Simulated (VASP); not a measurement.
# MgS (Fm-3m) in VASP: further runs

MgS is run at these levels: LDA, PBE, r2SCAN; tasks: single point.

All numbers are computed with VASP 6.6.1; they aren't measurements. Logs are shortened: lines on timing, memory, paths and dates and some standing lists are left out, and cuts for length are marked.

### Step 1. The cell of the first run

The structure is cubic, space group Fm-3m (No. 225). Conventional cell: a = 5.129 Å, b = 5.129 Å, c = 5.129 Å, α = 90.00°, β = 90.00°, γ = 90.00°. Within 3.4 Å of Mg (site symmetry m-3m) lie 6 S at 2.56 Å. S (site symmetry m-3m) has 6 Mg at 2.56 Å within 3.4 Å.

### Step 2. Single point, LDA

File INCAR:

```
ALGO = Normal
EDIFF = 1E-6
ENCUT = 600
GGA_COMPAT = False
ISIF = 2
ISMEAR = 0
LASPH = True
LCHARG = False
LREAL = False
LWAVE = False
NBANDS = 11
NELM = 120
PREC = Accurate
SIGMA = 0.01
```

File KPOINTS:

```
k-points
0
Gamma
  8 8 8
```

File POSCAR:

```
MgS
1.0
    0.0000000000      2.5645966885      2.5645966885
    2.5645966885      0.0000000000      2.5645966885
    2.5645966885      2.5645966885      0.0000000000
Mg S
1 1
Direct
    0.0000000000      0.0000000000      0.0000000000
    0.5000000000      0.5000000000      0.5000000000
```

Potentials or basis: VASP PAW LDA potentials, release 64 (Mg, S).

Command:

```bash
cat potpaw_LDA.64/Mg/POTCAR potpaw_LDA.64/S/POTCAR > POTCAR
mpirun -np 1 vasp_std > vasp.out
```

OUTCAR:

```text
EDIFF = 1E-6
   ENCUT = 600
   ISIF = 2
   ISMEAR = 0
   LASPH = True
   LREAL = False
   NELM = 120
   PREC = Accurate

 ion  position               nearest neighbor table
   1  0.000  0.000  0.000-   2 2.56   2 2.56   2 2.56   2 2.56   2 2.56   2 2.56
   2  0.500  0.500  0.500-   1 2.56   1 2.56   1 2.56   1 2.56   1 2.56   1 2.56

  LATTYP: Found a face centered cubic cell.
 ALAT       =     5.1291933770

  Lattice vectors:

 A1 = (   0.0000000000,   2.5645966885,   2.5645966885)
 A2 = (   2.5645966885,   0.0000000000,   2.5645966885)
 A3 = (   2.5645966885,   2.5645966885,   0.0000000000)

Analysis of symmetry for initial positions (statically):
=====================================================================
 Subroutine PRICEL returns:
 Original cell was already a primitive cell.

 Routine SETGRP: Setting up the symmetry group for a
 face centered cubic supercell.

 Subroutine GETGRP returns: Found 48 space group operations
 (whereof 48 operations were pure point group operations)
 out of a pool of 48 trial point group operations.

The static configuration has the point symmetry O_h .

Analysis of symmetry for dynamics (positions and initial velocities):
=====================================================================
 Subroutine PRICEL returns:
 Original cell was already a primitive cell.

 Routine SETGRP: Setting up the symmetry group for a
 face centered cubic supercell.

 Subroutine GETGRP returns: Found 48 space group operations
 (whereof 48 operations were pure point group operations)
 out of a pool of 48 trial point group operations.

The dynamic configuration has the point symmetry O_h .

 Subroutine INISYM returns: Found 48 space group operations
 (whereof 48 operations are pure point group operations),
 and found     1 'primitive' translations

----------------------------------------------------------------------------------------

                                     Primitive cell

  volume of cell :      33.7355

  direct lattice vectors                    reciprocal lattice vectors
     0.000000000  2.564596688  2.564596688    -0.194962429  0.194962429  0.194962429
     2.564596688  0.000000000  2.564596688     0.194962429 -0.194962429  0.194962429
     2.564596688  2.564596688  0.000000000     0.194962429  0.194962429 -0.194962429

  length of vectors
     3.626887419  3.626887419  3.626887419     0.337684833  0.337684833  0.337684833

  position of ions in fractional coordinates (direct lattice)
[... 82 lines left out ...]
   NSW    =      0    number of steps for IOM
   IBRION =     -1    ionic relax: 0-MD 1-quasi-New 2-CG
   NFREE  =      0    steps in history (QN), initial steepest desc. (CG)
   ISIF   =      2    stress and relaxation
   ISYM   =      2    0-nonsym 1-usesym 2-fastsym
   POTIM  = 0.5000    time-step for ionic-motion
   TEBEG  =    0.0;   TEEND  =   0.0 temperature during run
   PSTRESS=    0.0 pullay stress
   NELECT =       8.0000    total number of electrons
   NUPDOWN=      -1.0000    fix difference up-down
   EMIN   =  10.00;   EMAX   =-10.00  energy-range for DOS
   EFERMI =   0.00;   METHOD = LEGACY
   ISMEAR =     0;   SIGMA  =   0.01  broadening in eV -4-tet -1-fermi 0-gaus
   EFERMI_NEDOS =   21; number of points for ismear=-14 and -15
   IALGO  =     38    algorithm
   IMIX   =      4    mixing-type and parameters
     AMIX     =   0.40;   BMIX     =  1.00
     AMIX_MAG =   1.60;   BMIX_MAG =  1.00
  volume/ion in A,a.u.               =      16.87       113.83
  Fermi-wavevector in a.u.,A,eV,Ry     =   1.013310  1.914879 13.970429  1.026798
  Thomas-Fermi vector in A             =   2.146471
   LORBIT       =      0    0 simple, 1 ext, 2 COOP (PROOUT), +10 PAW based schemes
   GGA     = CA    functional components
   LHFCALC =     F    Hartree Fock is set to
   AEXX    =    0.0000 exact exchange contribution
   IVDW    =     0    specifies the selected vdW correction
   LEPSILON=     F    determine dielectric tensor
   LRPA    =     F    only Hartree local field effects (RPA)
 non-spin polarized calculation
 Gauss-broadening in eV      SIGMA  =   0.01
  energy-cutoff  :      600.00
  volume of cell :       33.74
 maximum number of plane-waves:      1158
 NGX is ok and might be reduce to    30

 number of electron       8.0000001 magnetization

 Free energy of the ion-electron system (eV)
  ---------------------------------------------------
  ext. energy  EPLUGINS =         0.00000000
  ---------------------------------------------------
  free energy    TOTEN  =        -9.59243982 eV

  energy without entropy =       -9.59243982  energy(sigma->0) =       -9.59243982

 E-fermi :   4.0353     XC(G=0): -10.1660

 val. band max:        3.9770158062   @ k =   0.0000   0.0000   0.0000
 cond. band min:       6.6260438765   @ k =   0.5000   0.5000   0.0000
 fundamental gap:      2.6490280703
 Fermi energy:         4.0352655610

 k-point     1 :       0.0000    0.0000    0.0000
  band No.  band energies     occupation
      1      -8.9170      2.00000
      2       3.9770      2.00000
      3       3.9770      2.00000
      4       3.9770      2.00000
      5       7.8160      0.00000
      6      11.7832      0.00000
      7      11.7832      0.00000
      8      11.7832      0.00000
      9      14.2864      0.00000
     10      14.2864      0.00000
     11      16.4308      0.00000
[... 309 lines left out ...]
 k-point    24 :      -0.3750    0.2500    0.1250
  band No.  band energies     occupation
      1      -7.2504      2.00000
      2      -0.6153      2.00000
      3       1.6721      2.00000
      4       2.7267      2.00000
      5       9.4691      0.00000
      6      10.0195      0.00000
      7      12.3755      0.00000
      8      13.4721      0.00000
      9      16.2694      0.00000
     10      17.3874      0.00000
     11      19.5974      0.00000

 [... further k-points ...]
[... 5 lines left out ...]
  --------------------------------------------------------------------------------------
  -------------------------------------------------------------------------------------
  Total       -0.1199406     -0.1199406     -0.1199406      0.0000000     -0.0000000      0.0000000
  in kB       -5.6962575     -5.6962575     -5.6962575      0.0000000     -0.0000000      0.0000000
  external PRESSURE =      -5.6962575 kB  Pullay stress =       0.0000000 kB

 VOLUME and BASIS-vectors are now :
 -----------------------------------------------------------------------------
  energy-cutoff  :      600.00
  volume of cell :       33.74
      direct lattice vectors                 reciprocal lattice vectors
     0.000000000  2.564596688  2.564596688    -0.194962429  0.194962429  0.194962429
     2.564596688  0.000000000  2.564596688     0.194962429 -0.194962429  0.194962429
     2.564596688  2.564596688  0.000000000     0.194962429  0.194962429 -0.194962429

 POSITION                                       TOTAL-FORCE (eV/Angst)
 -----------------------------------------------------------------------------------
      0.00000      0.00000      0.00000         0.000000     -0.000000     -0.000000
      2.56460      2.56460      2.56460        -0.000000      0.000000      0.000000
 -----------------------------------------------------------------------------------
    total drift:                               -0.000000     -0.000000      0.000000

  FREE ENERGIE OF THE ION-ELECTRON SYSTEM (eV)
  ---------------------------------------------------
  free  energy   TOTEN  =        -9.5924398203 eV

  energy  without entropy=       -9.5924398203  energy(sigma->0) =       -9.59243982
```

OSZICAR:

```text
N       E                     dE             d eps       ncg     rms          rms(c)
DAV:   1     0.227888649509E+02    0.22789E+02   -0.39925E+03   654   0.671E+02
DAV:   2    -0.843496349829E+01   -0.31224E+02   -0.29394E+02   820   0.107E+02
DAV:   3    -0.100070236665E+02   -0.15721E+01   -0.15645E+01   814   0.242E+01
DAV:   4    -0.100164135246E+02   -0.93899E-02   -0.93890E-02   741   0.214E+00
DAV:   5    -0.100164824910E+02   -0.68966E-04   -0.68966E-04   800   0.192E-01    0.460E+00
DAV:   6    -0.964591781323E+01    0.37056E+00   -0.79240E-01   719   0.347E+00    0.355E+00
DAV:   7    -0.959748839046E+01    0.48429E-01   -0.19384E-01   758   0.183E+00    0.219E+00
DAV:   8    -0.959280459826E+01    0.46838E-02   -0.11681E-02   692   0.593E-01    0.856E-01
DAV:   9    -0.959246736253E+01    0.33724E-03   -0.63748E-04   737   0.131E-01    0.364E-01
DAV:  10    -0.959244527241E+01    0.22090E-04   -0.57616E-05   750   0.370E-02    0.138E-01
DAV:  11    -0.959243976846E+01    0.55039E-05   -0.26964E-05   725   0.223E-02    0.156E-02
DAV:  12    -0.959243982033E+01   -0.51862E-07   -0.32635E-07   442   0.405E-03
   1 F= -.95924398E+01 E0= -.95924398E+01  d E =-.607375E-19
```

stdout:

```text
POSCAR found type information on POSCAR MgS
 POSCAR found :  2 types and       2 ions
 scaLAPACK will be used
 LDA part: xc-table for (Slater(with rela. corr.)+CA(PZ))
 , standard interpolation
 POSCAR, INCAR and KPOINTS ok, starting setup
 FFT: planning ... GRIDC
 FFT: planning ... GRID_SOFT
 FFT: planning ... GRID
 WAVECAR not read
 entering main loop
```

Run time: 18 s. Hardware: 1 thread of Intel Xeon 8259CL, shared host; peak memory 0.15 GiB.

Results:

- Free energy: -9.5924 eV
- Pressure: -0.6 GPa
- Band gap on the k mesh: 2.65 eV (least direct gap 3.84 eV)

### Step 3. Single point, PBE

This run uses another cell than the first one, of 17.88 Å³/atom.

File INCAR:

```
SYSTEM = MgS
ALGO = Normal
EDIFF = 1E-6
ENCUT = 600
GGA = PE
GGA_COMPAT = .FALSE.
ISIF = 2
ISMEAR = 0
LASPH = .TRUE.
LCHARG = .FALSE.
LREAL = .FALSE.
LWAVE = .FALSE.
NBANDS = 11
NELM = 120
PREC = Accurate
SIGMA = 0.01
```

File KPOINTS:

```
k-points
0
G
  8 8 8
  0 0 0
```

File POSCAR:

```
MgS
1.0
    0.0000000000      2.6149344959      2.6149344959
    2.6149344959      0.0000000000      2.6149344959
    2.6149344959      2.6149344959      0.0000000000
Mg S
1 1
Direct
    0.0000000000      0.0000000000      0.0000000000
    0.5000000000      0.5000000000      0.5000000000
```

Potentials or basis: VASP PAW PBE potentials, release 64 (Mg, S).

Command:

```bash
cat potpaw_PBE.64/Mg/POTCAR potpaw_PBE.64/S/POTCAR > POTCAR
mpirun -np 1 vasp_std > vasp.out
```

It took 21 s on 1 thread of Intel Xeon 8259CL, shared host; peak memory 0.17 GiB.

The run converged. Its results:

```
Free energy            : -8.5033 eV
Pressure               : -0.3 GPa
Band gap on the k mesh : 2.74 eV (least direct gap 3.59 eV)
```

Levels at points of the mesh, in eV from the valence-band top:
| k point | band 2 | band 3 | band 4 | band 5 | band 6 | band 7 |
| --- | --- | --- | --- | --- | --- | --- |
| (0.00, 0.00, 0.00) | 0.00 | 0.00 | 0.00 | 3.59 | 7.96 | 7.96 |
| (0.50, 0.00, 0.00) | -4.75 | -0.57 | -0.57 | 4.53 | 6.89 | 6.89 |
| (0.50, 0.50, 0.00) | -4.11 | -1.65 | -1.65 | 2.74 | 4.44 | 11.85 |

A k mesh can miss the band edges.

### Step 4. Single point, r2SCAN

This run uses another cell than the first one, of 17.88 Å³/atom.

File POSCAR:

```
MgS
1.0
    0.0000000000      2.6151298944      2.6151298944
    2.6151298944      0.0000000000      2.6151298944
    2.6151298944      2.6151298944      0.0000000000
Mg S
1 1
Direct
    0.0000000000      0.0000000000      0.0000000000
    0.5000000000      0.5000000000      0.5000000000
```

File INCAR.step1:

```
SYSTEM = MgS
PREC = Accurate
ENCUT = 660
ISMEAR = 0
SIGMA = 0.02
LREAL = .FALSE.
LASPH = .TRUE.
NELM = 120
NBANDS = 11
GGA = PE
ALGO = Normal
EDIFF = 1E-5
LWAVE = .TRUE.
LCHARG = .FALSE.
GGA_COMPAT = .FALSE.
```

File INCAR.step2:

```
SYSTEM = MgS
PREC = Accurate
ENCUT = 660
EDIFF = 1E-6
ISMEAR = 0
SIGMA = 0.02
LREAL = .FALSE.
LASPH = .TRUE.
NELM = 120
ALGO = Normal
ISIF = 2
LWAVE = .FALSE.
LCHARG = .FALSE.
METAGGA = R2SCAN
LMIXTAU = .TRUE.
NBANDS = 11
ISTART = 1
GGA_COMPAT = .FALSE.
```

File KPOINTS:

```
regular mesh
0
G
  8 8 8
  0 0 0
```

Command:

```bash
cat potpaw_PBE.64/Mg/POTCAR potpaw_PBE.64/S/POTCAR > POTCAR
cp INCAR.step1 INCAR
mpirun -np 1 vasp_std > vasp.out
cp INCAR.step2 INCAR
mpirun -np 1 vasp_std > vasp.out
```

Wall time 1.9 min (1 thread of Intel Xeon 8259CL, shared host); peak memory 0.19 GiB.

It converged, with:

```
Free energy            : -15.5077 eV
Pressure               : -1.6 GPa
Band gap on the k mesh : 3.40 eV (least direct gap 4.49 eV)
```

Levels at points of the mesh, in eV from the valence-band top:
```csv
k point,band 2,band 3,band 4,band 5,band 6,band 7
"(0.00, 0.00, 0.00)",0.00,0.00,0.00,4.48,8.54,8.54
"(0.50, 0.00, 0.00)",-4.79,-0.60,-0.60,5.19,7.48,7.48
"(0.50, 0.50, 0.00)",-4.19,-1.69,-1.69,3.40,4.97,12.98
```

Caveat: the PAW data sets were made with another functional, which shifts forces and pressure a little. A k mesh can miss the band edges.

### Step 5. The runs side by side

```csv
level,potentials or basis,cell,cutoff (eV),smearing,gap on the mesh (eV),pressure (GPa)
LDA,"VASP PAW LDA potentials, release 64 (Mg, S)","a = 3.627 Å, angles 60.0°, 2 atoms",600,gaussian 0.01 eV,2.65,-0.6
PBE,"VASP PAW PBE potentials, release 64 (Mg, S)","a = 3.698 Å, angles 60.0°, 2 atoms",600,gaussian 0.01 eV,2.74,-0.3
r2SCAN,"VASP PAW PBE potentials, release 64 (Mg, S)","a = 3.698 Å, angles 60.0°, 2 atoms",660,gaussian 0.02 eV,3.40,-1.6
```

Alike in all rows: task single point; no spin polarisation; k mesh 8 × 8 × 8.

Caveats: the PAW data sets were made with another functional, which shifts forces and pressure a little (at least some runs).

Total energies depend on the potentials used, so only differences within one code and one set of settings carry meaning.
